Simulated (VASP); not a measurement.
# HoAlTe3 (P6/mmm) in VASP: a series of runs, part 2 of 2

VASP 6.6.1. The steps go on from the part before.

## (3) Single point, PBE

This run uses another cell than the first one, of 37.73 Å³/atom.

INCAR

```
SYSTEM = HoAlTe3
PREC = Accurate
ENCUT = 500
EDIFF = 1E-6
ISMEAR = 0
SIGMA = 0.1
LREAL = .FALSE.
LASPH = .TRUE.
NELM = 200
ALGO = Normal
ISIF = 2
LWAVE = .FALSE.
LCHARG = .TRUE.
GGA = PE
LELF = .TRUE.
LVHAR = .TRUE.
NBANDS = 23
GGA_COMPAT = .FALSE.
LMAXMIX = 6
```

KPOINTS

```
Automatic mesh
0
G
  3 3 4
  0 0 0
```

POSCAR

```
HoAlTe3
1.0
    6.3453914200      0.0000000030      0.0000000000
   -3.1726957126      5.4952701652      0.0000000000
    0.0000000000      0.0000000000      5.4094856619
Ho Al Te
1 1 3
Direct
    0.0000000000      0.0000000000      0.0000000000
    0.0000000000      0.0000000000      0.5000000000
    0.5000000000      0.0000000000      0.5000000000
    0.0000000000      0.5000000000      0.5000000000
    0.5000000000      0.5000000000      0.5000000000
```

Potentials or basis: VASP PAW PBE potentials, release 64 (Ho_3, Al, Te), 4f in core.

Started as:

```sh
> cat potpaw_PBE.64/Ho_3/POTCAR potpaw_PBE.64/Al/POTCAR potpaw_PBE.64/Te/POTCAR > POTCAR
> mpirun -np 1 vasp_std > vasp.out
```

OUTCAR:

```text
SYSTEM = HoAlTe3
   PREC = Accurate
   ENCUT = 500
   EDIFF = 1E-6
   ISMEAR = 0
   LREAL = .FALSE.
   LASPH = .TRUE.
   NELM = 200
   ISIF = 2
   GGA = PE

 ion  position               nearest neighbor table
   1  0.000  0.000  0.000-   2 2.70   2 2.70
   2  0.000  0.000  0.500-   1 2.70   1 2.70   3 3.17   3 3.17   5 3.17   5 3.17   4 3.17   4 3.17

   3  0.500  0.000  0.500-   2 3.17   2 3.17   4 3.17   4 3.17   5 3.17   5 3.17
   4  0.000  0.500  0.500-   5 3.17   5 3.17   3 3.17   3 3.17   2 3.17   2 3.17
   5  0.500  0.500  0.500-   4 3.17   4 3.17   2 3.17   2 3.17   3 3.17   3 3.17

  LATTYP: Found a hexagonal cell.
 ALAT       =     6.3453914200
 C/A-ratio  =     0.8525062213

  Lattice vectors:

 A1 = (   6.3453914200,   0.0000000030,   0.0000000000)
 A2 = (  -3.1726957126,   5.4952701652,   0.0000000000)
 A3 = (   0.0000000000,   0.0000000000,   5.4094856619)

Analysis of symmetry for initial positions (statically):
=====================================================================
 Subroutine PRICEL returns:
 Original cell was already a primitive cell.

[... 161 lines left out ...]

 val. band max:        3.6134570485   @ k =   0.0000   0.0000   0.0000
 cond. band min:       3.7163369598   @ k =   0.3333  -0.0000   0.2500
 fundamental gap:      0.1028799113
 Fermi energy:         3.7147224684

 k-point     1 :       0.0000    0.0000    0.0000
  band No.  band energies     occupation
      1     -22.0938      2.00000
      2     -22.0938      2.00000
      3     -21.7414      2.00000
      4      -8.8389      2.00000
      5      -6.0115      2.00000
      6      -6.0115      2.00000
[... 223 lines left out ...]
     22       5.1289      0.00000
     23       8.3174      0.00000

------------------------ aborting loop because EDIFF is reached ----------------------------------------

  FORCE on cell =-STRESS in cart. coord.  units (eV):
  Direction    XX          YY          ZZ          XY          YZ          ZX
  --------------------------------------------------------------------------------------
  -------------------------------------------------------------------------------------
  Total        0.0180296      0.0180296      0.4292981     -0.0000000      0.0000000      0.0000000
  in kB        0.1531413      0.1531413      3.6464150     -0.0000000      0.0000000      0.0000000
  external PRESSURE =       1.3175659 kB  Pullay stress =       0.0000000 kB

 VOLUME and BASIS-vectors are now :
 -----------------------------------------------------------------------------
  energy-cutoff  :      500.00
  volume of cell :      188.63
      direct lattice vectors                 reciprocal lattice vectors
     6.345391420  0.000000003  0.000000000     0.157594691  0.090987337  0.000000000
    -3.172695713  5.495270165  0.000000000    -0.000000000  0.181974675  0.000000000
     0.000000000  0.000000000  5.409485662     0.000000000  0.000000000  0.184860459

 POSITION                                       TOTAL-FORCE (eV/Angst)
 -----------------------------------------------------------------------------------
      0.00000      0.00000      0.00000         0.000000      0.000000      0.000000
      0.00000      0.00000      2.70474        -0.000000      0.000000      0.000000
      3.17270      0.00000      2.70474        -0.000000      0.000000      0.000000
     -1.58635      2.74764      2.70474         0.000000      0.000000      0.000000
      1.58635      2.74764      2.70474        -0.000000      0.000000      0.000000
 -----------------------------------------------------------------------------------
    total drift:                               -0.000000      0.000000     -0.000000

  FREE ENERGIE OF THE ION-ELECTRON SYSTEM (eV)
  ---------------------------------------------------
  free  energy   TOTEN  =       -15.7124678104 eV

  energy  without entropy=      -15.6842607911  energy(sigma->0) =      -15.69836430
```

stdout:

```text
POSCAR found type information on POSCAR HoAlTe
 POSCAR found :  3 types and       5 ions
 scaLAPACK will be used
 LDA part: xc-table for (Slater+PW92), standard interpolation
 POSCAR, INCAR and KPOINTS ok, starting setup
 FFT: planning ... GRIDC
 FFT: planning ... GRID_SOFT
 FFT: planning ... GRID
 WAVECAR not read
 entering main loop
```

Run time: 32 s. Hardware: 1 thread of Intel Xeon 6975P-C (Granite Rapids), shared host; peak memory 0.29 GiB.

Results:

| Quantity | Value |
| --- | --- |
| Free energy | -15.7125 eV |
| Pressure | 0.1 GPa |
| Band gap on the k mesh | zero (bands 15 and 16 overlap by 1.63 eV) |

Stress tensor (GPa, compression positive):
```
0.02 0.00 0.00
0.00 0.02 0.00
0.00 0.00 0.36
```

Levels at points of the mesh, in eV from the Fermi level:
```
           k point  band 12  band 13  band 14  band 15  band 16  band 17  band 18  band 19
(0.00, 0.00, 0.00)    -0.48    -0.48    -0.10     0.56     0.56     1.31     1.31     1.73
(0.00, 0.00, 0.50)    -1.21    -1.21    -1.13     1.41     1.41     1.71     1.77     2.13
```

Caveat: the k points lie up to 0.38 Å⁻¹ apart, too coarse for converged energies and pressures of a metal; spin-orbit coupling is left out, which moves the levels of the heavy elements; the 4f electrons are frozen in the core, so they carry no moment and show no levels.

## (4) Relaxation of cell and atoms, PBE

INCAR

```
PREC = Accurate ; ENCUT = 500
EDIFF = 1E-7 ; ISMEAR = 0
SIGMA = 0.1 ; LREAL = F
LASPH = T ; NELM = 200
ALGO = Normal ; ISIF = 3
LWAVE = F ; LCHARG = F
GGA = PE ; IBRION = 2
NSW = 90 ; EDIFFG = -0.04
GGA_COMPAT = F ; NELMIN = 4
LMAXMIX = 6
```

KPOINTS

```
regular mesh
0
Gamma
  3 3 4
```

POSCAR: that of step 3 with these lines changed.

```diff
@@ -2,5 +2,5 @@
 1.0
-    6.3453914200      0.0000000030      0.0000000000
-   -3.1726957126      5.4952701652      0.0000000000
-    0.0000000000      0.0000000000      5.4094856619
+    6.1604034700      0.0000000000      0.0000000000
+   -3.0802017400      5.3350659100      0.0000000000
+    0.0000000000      0.0000000000      4.3396989900
 Ho Al Te
```

Started as:

```sh
> cat potpaw_PBE.64/Ho_3/POTCAR potpaw_PBE.64/Al/POTCAR potpaw_PBE.64/Te/POTCAR > POTCAR
> mpirun -np 1 vasp_std > vasp.out
```

Wall time 2 min (1 thread of Intel Xeon 6975P-C (Granite Rapids), shared host); peak memory 0.28 GiB.

It converged, with:

| Property | Result |
| --- | --- |
| Free energy | -15.7109 eV |
| Relaxed volume | 37.91 Å³/atom |
| Relaxed cell | a = 6.348 Å, b = 6.348 Å, c = 5.431 Å, α = 90.00°, β = 90.00°, γ = 120.00° |
| Space group after relaxing (to 0.1 Å) | P6/mmm (No. 191) |
| Energy gained by relaxing | 629.1 meV/atom |
| Ionic steps | 8 |
| Pressure after relaxing | 0.0 GPa |
| Band gap on the k mesh | zero (bands 15 and 16 overlap by 1.63 eV) |

Step by step:
| step | energy change (eV) | largest force (eV/Å) | pressure (GPa) | volume (Å³) |
| --- | --- | --- | --- | --- |
| 1 | 0.0000 | 0.0000 | 14.46 | 142.63 |
| 2 | -3.0086 | 0.0000 | -0.52 | 198.24 |
| 3 | -3.1135 | 0.0000 | 1.38 | 181.79 |
| 4 | -3.1292 | 0.0000 | 0.80 | 186.21 |
| 5 | -3.1289 | 0.0000 | 0.91 | 185.31 |
| 6 | -3.1421 | 0.0000 | -0.26 | 190.69 |
| 7 | -3.1452 | 0.0000 | 0.08 | 189.01 |
| 8 | -3.1456 | 0.0000 | 0.02 | 189.53 |

Final structure:
```xyz
5
Lattice="6.3481 0.0000 0.0000 -3.1741 5.4976 0.0000 0.0000 0.0000 5.4306" Properties=species:S:1:pos:R:3 pbc="T T T"
Ho    3.1741    5.4976    5.4306
Al    3.1741    5.4976    2.7153
Te    3.1741    0.0000    2.7153
Te    4.7611    2.7488    2.7153
Te    1.5870    2.7488    2.7153
```

Levels at points of the mesh, in eV from the Fermi level:
```tsv
k point	band 11	band 12	band 13	band 14	band 15	band 16	band 17	band 18	band 19
(0.00, 0.00, 0.00)	-3.12	-0.48	-0.48	-0.11	0.57	0.57	1.30	1.30	1.73
(0.00, 0.00, 0.50)	-3.48	-1.20	-1.20	-1.11	1.41	1.41	1.68	1.77	2.10
```

Caveat: the k points lie up to 0.38 Å⁻¹ apart in the final cell, too coarse for converged energies and pressures of a metal; the volume moved by over 15 % at a fixed basis, so the end points are rough; spin-orbit coupling is left out, which moves the levels of the heavy elements; the 4f electrons are frozen in the core, so they carry no moment and show no levels. Spin polarisation is off, so any magnetic state and its effect on volume and gap are missing.

## (5) Overview

| task | cell | gap on the mesh (eV) | pressure (GPa) |
| --- | --- | --- | --- |
| single point | a = 6.160, b = 6.160, c = 4.340 Å, angles 90.0, 90.0, 120.0°, 5 atoms | none | 14.5 |
| single point | a = 6.345, b = 6.345, c = 5.409 Å, angles 90.0, 90.0, 120.0°, 5 atoms | none | 0.1 |
| relaxation of cell and atoms | relaxed from a = 6.160, b = 6.160, c = 4.340 Å, angles 90.0, 90.0, 120.0°, 5 atoms | none | 0.0 |

Alike in all rows: level PBE; potentials or basis VASP PAW PBE potentials, release 64 (Ho_3, Al, Te), 4f in core; no spin polarisation; k mesh 3 × 3 × 4; cutoff (eV) 500; smearing gaussian 0.1 eV.

Caveats: all runs use coarse meshes; spin-orbit coupling is left out, which moves the levels of the heavy elements; the 4f electrons are frozen in the core, so they carry no moment and show no levels; the volume moved by over 15 % at a fixed basis, so the end points are rough (at least some runs).

Absolute energies hang on the potentials; compare differences alone.

The gap in the log of VASP goes by the Fermi energy; the results here count the filled bands.